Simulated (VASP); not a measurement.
Write the native input for VASP 6.6.1 that does the following.

```yaml
Task: single point
Functional: PBE
Potentials_or_basis: VASP PAW PBE potentials, release 64 (Zr_sv, Ta_pv, N)
Cutoff: 600 eV
k_mesh: 6 × 6 × 2
Occupations: gaussian, width 0.1 eV
Spin: no spin polarisation
Dipole_correction: no
Further_INCAR_settings: ALGO = Normal; EDIFF = 1e-06; NBANDS = 42
```

The structure of ZrTa3N4 lies in POSCAR:

```
ZrTa3N4
1.0
    2.9789044834      0.0000000000      0.0000000000
   -1.4894522417      2.5798069580      0.0000000000
    0.0000000000      0.0000000000     11.7590217669
Zr Ta N
1 3 4
Direct
    0.0000000000      0.0000000000      0.0000000000
    0.0000000000      0.0000000000      0.5000000000
    0.0000000000      0.0000000000      0.7475679785
    0.0000000000      0.0000000000      0.2524320215
    0.6666666667      0.3333333333      0.6261809785
    0.3333333333      0.6666666667      0.3738190215
    0.6666666667      0.3333333333      0.8641112445
    0.3333333333      0.6666666667      0.1358887555
```

These files were run (other wordings do the same):

INCAR

```
PREC = Accurate ; ENCUT = 600
EDIFF = 1E-6 ; ISMEAR = 0
SIGMA = 0.1 ; LREAL = False
LASPH = True ; NELM = 120
ALGO = Normal ; ISIF = 2
LWAVE = False ; LCHARG = False
GGA = PE ; NBANDS = 42
GGA_COMPAT = False
```

KPOINTS

```
Automatic mesh
0
Gamma
  6 6 2
```

Potentials or basis: VASP PAW PBE potentials, release 64 (Zr_sv, Ta_pv, N).

Run with:

```console
$ cat potpaw_PBE.64/Zr_sv/POTCAR potpaw_PBE.64/Ta_pv/POTCAR potpaw_PBE.64/N/POTCAR > POTCAR
$ mpirun -np 1 vasp_std > vasp.out
```

Results of the run:

```json
{
  "Pressure": "0.0 GPa",
  "Largest force": "0.119 eV/Å",
  "Band gap on the k mesh": "zero (an odd number of electrons rules out a gap without spin polarisation)"
}
```

Caveat: the k points lie up to 0.41 Å⁻¹ apart, too coarse for converged energies and pressures of a metal; spin-orbit coupling is left out, which moves the levels of the heavy elements; an odd number of electrons without spin polarisation forces a metal; a magnetic or distorted state may lie lower.

It took 110 s on 1 thread of Intel Xeon 8481C (shared host), peak memory 0.25 GiB.
